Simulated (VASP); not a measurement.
# Ag (P6_3/mmc) in VASP: single point with PBEsol

Aim: the single point of Ag with PBEsol.

All numbers are computed with VASP 6.6.1; they aren't measurements. Logs are shortened: lines on timing, memory, paths and dates and some standing lists are left out, and cuts for length are marked.

**1. The cell of the first run**

The structure is hexagonal, space group P6_3/mmc (No. 194). The conventional cell has a = 2.930 Å, b = 2.930 Å, c = 4.790 Å, α = 90.00°, β = 90.00°, γ = 120.00°. Within 3.9 Å of Ag (site symmetry -6m2) lie 12 Ag at 2.93 Å.

This isn't the form of Ag at room conditions, which is fcc.

**2. Single point, PBEsol**

File INCAR:

```
PREC = Accurate
ENCUT = 500
EDIFF = 1E-6
ISMEAR = 1
SIGMA = 0.05
LREAL = False
LASPH = True
NELM = 120
ALGO = Normal
ISIF = 2
LWAVE = False
LCHARG = False
GGA = PS
NBANDS = 18
GGA_COMPAT = False
```

File KPOINTS:

```
regular mesh
0
Gamma
  10 10 5
```

File POSCAR:

```
Ag
1.0
    2.9300000000      0.0000000000      0.0000000000
   -1.4650000000      2.5374500000      0.0000000000
    0.0000000000      0.0000000000      4.7900000000
Ag
2
Direct
    0.3333333333      0.6666666667      0.2500000000
    0.6666666667      0.3333333333      0.7500000000
```

Potentials or basis: VASP PAW PBE potentials, release 64 (Ag).

Run with:

```bash
> cat potpaw_PBE.64/Ag/POTCAR > POTCAR
> mpirun -np 1 vasp_std > vasp.out
```

OUTCAR:

```text
PREC = Accurate
   ENCUT = 500
   EDIFF = 1E-6
   ISMEAR = 1
   LREAL = False
   LASPH = True
   NELM = 120
   ISIF = 2
   GGA = PS

 ion  position               nearest neighbor table
   1  0.333  0.667  0.250-   2 2.93   2 2.93   2 2.93   2 2.93   2 2.93   2 2.93
   2  0.667  0.333  0.750-   1 2.93   1 2.93   1 2.93   1 2.93   1 2.93   1 2.93

  LATTYP: Found a hexagonal cell.
 ALAT       =     2.9300000000
 C/A-ratio  =     1.6348122867

  Lattice vectors:

 A1 = (   2.9300000000,   0.0000000000,   0.0000000000)
 A2 = (  -1.4650000000,   2.5374500000,   0.0000000000)
 A3 = (   0.0000000000,   0.0000000000,   4.7900000000)

Analysis of symmetry for initial positions (statically):
=====================================================================
 Subroutine PRICEL returns:
 Original cell was already a primitive cell.

 Routine SETGRP: Setting up the symmetry group for a
 hexagonal supercell.

 Subroutine GETGRP returns: Found 24 space group operations
 (whereof 12 operations were pure point group operations)
 out of a pool of 24 trial point group operations.

The static configuration has the point symmetry D_3d.
 The point group associated with its full space group is D_6h.

Analysis of symmetry for dynamics (positions and initial velocities):
=====================================================================
 Subroutine PRICEL returns:
 Original cell was already a primitive cell.

 Routine SETGRP: Setting up the symmetry group for a
 hexagonal supercell.

 Subroutine GETGRP returns: Found 24 space group operations
 (whereof 12 operations were pure point group operations)
 out of a pool of 24 trial point group operations.

The dynamic configuration has the point symmetry D_3d.
 The point group associated with its full space group is D_6h.

 Subroutine INISYM returns: Found 24 space group operations
 (whereof 12 operations are pure point group operations),
 and found     1 'primitive' translations

----------------------------------------------------------------------------------------

                                     Primitive cell

  volume of cell :      35.6123

  direct lattice vectors                    reciprocal lattice vectors
     2.930000000  0.000000000  0.000000000     0.341296928  0.197048218  0.000000000
    -1.465000000  2.537450000  0.000000000     0.000000000  0.394096435  0.000000000
     0.000000000  0.000000000  4.790000000     0.000000000  0.000000000  0.208768267

  length of vectors
     2.930000000  2.929996161  4.790000000     0.394095919  0.394096435  0.208768267

  position of ions in fractional coordinates (direct lattice)
     0.333333333  0.666666667  0.250000000
     0.666666667  0.333333333  0.750000000

  ion indices of the primitive-cell ions
   primitive index   ion index
                 1           1
                 2           2

----------------------------------------------------------------------------------------

 KPOINTS: regular mesh

Automatic generation of k-mesh.
 Grid dimensions read from file:
 generate k-points for:   10   10    5

 Generating k-lattice:

  Cartesian coordinates                     Fractional coordinates (reciprocal lattice)
     0.034129693  0.019704822  0.000000000     0.100000000 -0.000000000  0.000000000
     0.000000000  0.039409644  0.000000000     0.000000000  0.100000000  0.000000000
     0.000000000  0.000000000  0.041753653     0.000000000  0.000000000  0.200000000

  Length of vectors
     0.039409592  0.039409644  0.041753653

  Shift w.r.t. Gamma in fractional coordinates (k-lattice)
     0.000000000  0.000000000  0.000000000

 Subroutine IBZKPT returns following result:
 ===========================================

 Found     42 irreducible k-points:

 Following reciprocal coordinates:
            Coordinates               Weight
  0.000000  0.000000  0.000000      1.000000
  0.100000  0.000000  0.000000      6.000000
  0.200000  0.000000  0.000000      6.000000
  0.300000  0.000000  0.000000      6.000000
  0.400000  0.000000  0.000000      6.000000
  0.500000  0.000000  0.000000      3.000000
[... 16 lines left out ...]
  0.300000  0.100000  0.200000     24.000000
  0.400000  0.100000  0.200000     24.000000
 [... further k-points ...]
   k-points           NKPTS =     42   k-points in BZ     NKDIM =     42   number of bands    NBANDS=     18
   number of dos      NEDOS =    301   number of ions     NIONS =      2
   total plane-waves  NPLWV =  20736
   dimension x,y,z NGX =    24 NGY =   24 NGZ =   36
   dimension x,y,z NGXF=    48 NGYF=   48 NGZF=   72
   ions per type =               2
   NGX,Y,Z   is equivalent  to a cutoff of  13.62, 13.62, 12.49 a.u.
   NGXF,Y,Z  is equivalent  to a cutoff of  27.23, 27.23, 24.99 a.u.
 SYSTEM =  unknown system
   PREC   = accura    normal or accurate (medium, high low for compatibility)
   ISTART =      0    job   : 0-new  1-cont  2-samecut
   ICHARG =      2    charge: 1-file 2-atom 10-const
   ISPIN  =      1    spin polarized calculation?
   LNONCOLLINEAR =      F non collinear calculations
   LSORBIT =      F    spin-orbit coupling
   LASPH  =      T    aspherical Exc in radial PAW
   ENCUT  =  500.0 eV  36.75 Ry    6.06 a.u.   5.34  5.34  8.73*2*pi/ulx,y,z
   NELM   =    120;   NELMIN=  2; NELMDL= -5     # of ELM steps
   EDIFF  = 0.1E-05   stopping-criterion for ELM
   LREAL  =      F    real-space projection
   EDIFFG = 0.1E-04   stopping-criterion for IOM
   NSW    =      0    number of steps for IOM
   IBRION =     -1    ionic relax: 0-MD 1-quasi-New 2-CG
   NFREE  =      0    steps in history (QN), initial steepest desc. (CG)
   ISIF   =      2    stress and relaxation
   ISYM   =      2    0-nonsym 1-usesym 2-fastsym
   POTIM  = 0.5000    time-step for ionic-motion
   TEBEG  =    0.0;   TEEND  =   0.0 temperature during run
   PSTRESS=    0.0 pullay stress
   NELECT =      22.0000    total number of electrons
   NUPDOWN=      -1.0000    fix difference up-down
   EMIN   =  10.00;   EMAX   =-10.00  energy-range for DOS
   EFERMI =   0.00;   METHOD = LEGACY
   ISMEAR =     1;   SIGMA  =   0.05  broadening in eV -4-tet -1-fermi 0-gaus
   EFERMI_NEDOS =   21; number of points for ismear=-14 and -15
   IALGO  =     38    algorithm
   IMIX   =      4    mixing-type and parameters
     AMIX     =   0.40;   BMIX     =  1.00
     AMIX_MAG =   1.60;   BMIX_MAG =  1.00
  volume/ion in A,a.u.               =      17.81       120.16
  Fermi-wavevector in a.u.,A,eV,Ry     =   1.394276  2.634800 26.449813  1.944006
  Thomas-Fermi vector in A             =   2.517841
   LORBIT       =      0    0 simple, 1 ext, 2 COOP (PROOUT), +10 PAW based schemes
   GGA     = PS    functional components
   LHFCALC =     F    Hartree Fock is set to
   AEXX    =    0.0000 exact exchange contribution
   IVDW    =     0    specifies the selected vdW correction
   LEPSILON=     F    determine dielectric tensor
   LRPA    =     F    only Hartree local field effects (RPA)
 non-spin polarized calculation
 Methfessel and Paxton  Order N= 1 SIGMA  =   0.05
  energy-cutoff  :      500.00
  volume of cell :       35.61
 maximum number of plane-waves:       917
 NGX is ok and might be reduce to    24

 number of electron      22.0000006 magnetization

 Free energy of the ion-electron system (eV)
  ---------------------------------------------------
  ext. energy  EPLUGINS =         0.00000000
  ---------------------------------------------------
  free energy    TOTEN  =        -6.53244876 eV

  energy without entropy =       -6.53213499  energy(sigma->0) =       -6.53234417

 E-fermi :   7.6520     XC(G=0): -12.1526

 val. band max:        7.6443123744   @ k =   0.2000   0.0000   0.2000
 cond. band min:       7.6808153373   @ k =   0.3000   0.1000   0.4000
 fundamental gap:      0.0365029630
 Fermi energy:         7.6519884376

 k-point     1 :       0.0000    0.0000    0.0000
  band No.  band energies     occupation
      1       0.1293      2.00000
      2       1.5237      2.00000
      3       3.0275      2.00000
      4       3.1222      2.00000
      5       3.1222      2.00000
      6       3.3438      2.00000
[... 10 lines left out ...]
     17      25.3717      0.00000
     18      25.3717      0.00000

 k-point     2 :       0.1000    0.0000    0.0000
  band No.  band energies     occupation
      1       0.3946      2.00000
      2       1.6729      2.00000
      3       2.8935      2.00000
      4       3.2353      2.00000
      5       3.2595      2.00000
      6       3.3129      2.00000
[... 10 lines left out ...]
     17      25.2415      0.00000
     18      26.1642      0.00000

 k-point     3 :       0.2000    0.0000    0.0000
  band No.  band energies     occupation
      1       1.0986      2.00000
      2       1.9504      2.00000
      3       2.7690      2.00000
      4       3.0454      2.00000
      5       3.1677      2.00000
      6       3.4184      2.00000
[... 10 lines left out ...]
     17      24.0624      0.00000
     18      25.4211      0.00000

 k-point     4 :       0.3000    0.0000    0.0000
  band No.  band energies     occupation
      1       1.7430      2.00000
      2       1.9285      2.00000
      3       2.4622      2.00000
      4       3.1137      2.00000
      5       3.2266      2.00000
      6       3.2417      2.00000
[... 10 lines left out ...]
     17      21.7776      0.00000
     18      24.1812      0.00000

 k-point     5 :       0.4000    0.0000    0.0000
  band No.  band energies     occupation
      1       1.6811      2.00000
      2       1.9295      2.00000
      3       2.0708      2.00000
      4       3.0866      2.00000
      5       3.3946      2.00000
      6       3.4367      2.00000
[... 10 lines left out ...]
     17      19.0987      0.00000
     18      23.5819      0.00000

 k-point     6 :       0.5000    0.0000    0.0000
  band No.  band energies     occupation
      1       1.6025      2.00000
      2       1.9107      2.00000
      3       1.9362      2.00000
      4       3.0357      2.00000
      5       3.3412      2.00000
      6       3.5270      2.00000
[... 10 lines left out ...]
     17      18.0430      0.00000
     18      23.2661      0.00000

 k-point     7 :       0.1000    0.1000    0.0000
  band No.  band energies     occupation
      1       0.8894      2.00000
      2       1.9132      2.00000
      3       2.7278      2.00000
      4       3.2182      2.00000
      5       3.2595      2.00000
      6       3.3888      2.00000
[... 10 lines left out ...]
     17      25.0836      0.00000
     18      25.3744      0.00000

 k-point     8 :       0.2000    0.1000    0.0000
  band No.  band energies     occupation
      1       1.6589      2.00000
      2       2.0976      2.00000
      3       2.6786      2.00000
      4       2.6969      2.00000
      5       3.1936      2.00000
      6       3.1942      2.00000
[... 10 lines left out ...]
     17      23.5946      0.00000
     18      24.2984      0.00000
[... 229 lines left out ...]
     17      21.0449      0.00000
     18      23.6965      0.00000

 k-point    20 :       0.5000    0.0000    0.2000
  band No.  band energies     occupation
      1       1.5814      2.00000
      2       1.6843      2.00000
      3       2.3429      2.00000
      4       2.7072      2.00000
      5       3.1746      2.00000
      6       3.6581      2.00000
[... 10 lines left out ...]
     17      19.0249      0.00000
     18      23.4269      0.00000

 k-point    21 :       0.1000    0.1000    0.2000
  band No.  band energies     occupation
      1       1.1440      2.00000
      2       2.0021      2.00000
      3       2.7642      2.00000
      4       2.9902      2.00000
      5       3.0766      2.00000
      6       3.3445      2.00000
[... 10 lines left out ...]
     17      23.8203      0.00000
     18      25.2517      0.00000

 k-point    22 :       0.2000    0.1000    0.2000
  band No.  band energies     occupation
      1       1.7597      2.00000
      2       2.1954      2.00000
      3       2.5847      2.00000
      4       2.7949      2.00000
      5       3.0160      2.00000
      6       3.3968      2.00000
[... 10 lines left out ...]
     17      22.9443      0.00000
     18      24.7279      0.00000

 k-point    23 :       0.3000    0.1000    0.2000
  band No.  band energies     occupation
      1       1.8202      2.00000
      2       2.0275      2.00000
      3       2.5214      2.00000
      4       2.6836      2.00000
      5       3.1658      2.00000
      6       3.4511      2.00000
[... 10 lines left out ...]
     17      21.9547      0.00000
     18      22.5811      0.00000

 k-point    24 :       0.4000    0.1000    0.2000
  band No.  band energies     occupation
      1       1.6929      2.00000
      2       1.8462      2.00000
      3       2.4512      2.00000
      4       2.6896      2.00000
      5       3.0637      2.00000
      6       3.6805      2.00000
[... 10 lines left out ...]
     17      20.0779      0.00000
     18      21.4691      0.00000

 [... further k-points ...]

------------------------ aborting loop because EDIFF is reached ----------------------------------------

  FORCE on cell =-STRESS in cart. coord.  units (eV):
  Direction    XX          YY          ZZ          XY          YZ          ZX
  --------------------------------------------------------------------------------------
  -------------------------------------------------------------------------------------
  Total       -1.3162980     -1.3162934     -1.4162779      0.0000000      0.0000000      0.0000000
  in kB      -59.2194222    -59.2192153    -63.7174582      0.0000000      0.0000000      0.0000000
  external PRESSURE =     -60.7186985 kB  Pullay stress =       0.0000000 kB

 VOLUME and BASIS-vectors are now :
 -----------------------------------------------------------------------------
  energy-cutoff  :      500.00
  volume of cell :       35.61
      direct lattice vectors                 reciprocal lattice vectors
     2.930000000  0.000000000  0.000000000     0.341296928  0.197048218  0.000000000
    -1.465000000  2.537450000  0.000000000     0.000000000  0.394096435  0.000000000
     0.000000000  0.000000000  4.790000000     0.000000000  0.000000000  0.208768267

 POSITION                                       TOTAL-FORCE (eV/Angst)
 -----------------------------------------------------------------------------------
     -0.00000      1.69163      1.19750        -0.000000      0.000000      0.000000
      1.46500      0.84582      3.59250         0.000000     -0.000000      0.000000
 -----------------------------------------------------------------------------------
    total drift:                                0.000000     -0.000000      0.000000

  FREE ENERGIE OF THE ION-ELECTRON SYSTEM (eV)
  ---------------------------------------------------
  free  energy   TOTEN  =        -6.5324487584 eV

  energy  without entropy=       -6.5321349933  energy(sigma->0) =       -6.53234417
```

Wall time 15 s (1 thread of Intel Xeon 8481C, shared host); peak memory 0.16 GiB.

What came out:

```
Free energy            : -6.5324 eV
Pressure               : -6.1 GPa
Band gap on the k mesh : zero (bands 11 and 12 overlap by 5.67 eV)
```

Caveat: the cell stands under tension; the PAW data sets were made with another functional, which shifts forces and pressure a little.

The gap in the log of VASP goes by the Fermi energy; the results here count the filled bands.